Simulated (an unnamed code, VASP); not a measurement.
One calculation of BiB2Sb, two programs

The input INCAR:

```
SYSTEM = BiB2Sb
ALGO = Normal
EDIFF = 1E-6
ENCUT = 520
GGA = PE
GGA_COMPAT = .FALSE.
ISIF = 2
ISMEAR = -1
LASPH = .TRUE.
LCHARG = .FALSE.
LNONCOLLINEAR = .TRUE.
LORBIT = 11
LORBMOM = .TRUE.
LREAL = .FALSE.
LSORBIT = .TRUE.
LWAVE = .FALSE.
MAGMOM = 0 0 0 0 0 0 0 0 0 0 0 0
NBANDS = 40
NELM = 150
PREC = Accurate
SIGMA = 0.02
```

The input KPOINTS:

```
k-points
0
G
  6 6 6
  0 0 0
```

File POSCAR:

```
BiB2Sb
1.0
    3.7932038826      0.0000000000      0.0000000000
    0.0000000000      3.7932038826      0.0000000000
    0.0000000000      0.0000000000      5.3645596176
Sb B Bi
1 2 1
Direct
    0.0000000000      0.0000000000      0.0000000000
    0.0000000000      0.5000000000      0.7618180387
    0.5000000000      0.0000000000      0.2381819613
    0.5000000000      0.5000000000      0.5000000000
```

Input for the unnamed code:

```yaml
crystal:
  lattice:
    - [3.7932038826, 0.0, 0.0]
    - [0.0, 3.7932038826, 0.0]
    - [0.0, 0.0, 5.3645596176]
  atoms:
    - { symbol: Sb, position: [0.0, 0.0, 0.0] }
    - { symbol: B, position: [0.0, 0.5, 0.7618180387] }
    - { symbol: Bi, position: [0.5, 0.5, 0.5] }
    - { symbol: B, position: [0.5, 0.0, 0.2381819613] }
kpoints:
  mp_grid: { grid: [6, 6, 6] }
  band_path:
    path:
      - [0.0, 0.0, 0.0]
      - [0.0, 0.5, 0.0]
      - [0.5, 0.5, 0.0]
      - [0.0, 0.0, 0.5]
      - [0.0, 0.5, 0.5]
      - [0.5, 0.5, 0.5]
      - [0.0, 0.0, 0.2]
      - [0.0, 0.0, 0.05]
    npoints: 1
hamiltonian:
  xc: pbe
scf:
  occupations: { method: fermi_dirac, width: 0.02 }
  n_extra_bands: 10
magnetization:
  noncollinear: true
  spin_orbit: true
output:
  forces: true
  stress: true
  eigenvalues: true
```

Alike in both runs: task single point; functional PBE; k mesh 6 × 6 × 6; occupations fermi-dirac, width 0.02 eV; non-collinear spin, spin-orbit coupling.

```csv
,VASP,unnamed code
version,VASP 6.6.1,unnamed code
potentials or method,"VASP PAW PBE potentials, release 64 (Sb, B, Bi_d)","plane waves, PAW"
plane-wave cutoff (eV),520,420
valence electrons in the cell,26,36
```

VASP gave:

- pressure (GPa): 1.6
- rms of the force components (eV/Å): 0.009

What did the unnamed code give for the same quantities?

Pressure (GPa): 1.2; rms of the force components (eV/Å): 0.005.

The functional is the same, so the differences come from potentials, cutoffs and numerics. VASP's potentials hold 26 valence electrons a cell and the unnamed code's 36, so a difference there can come from the potentials and not from the codes.
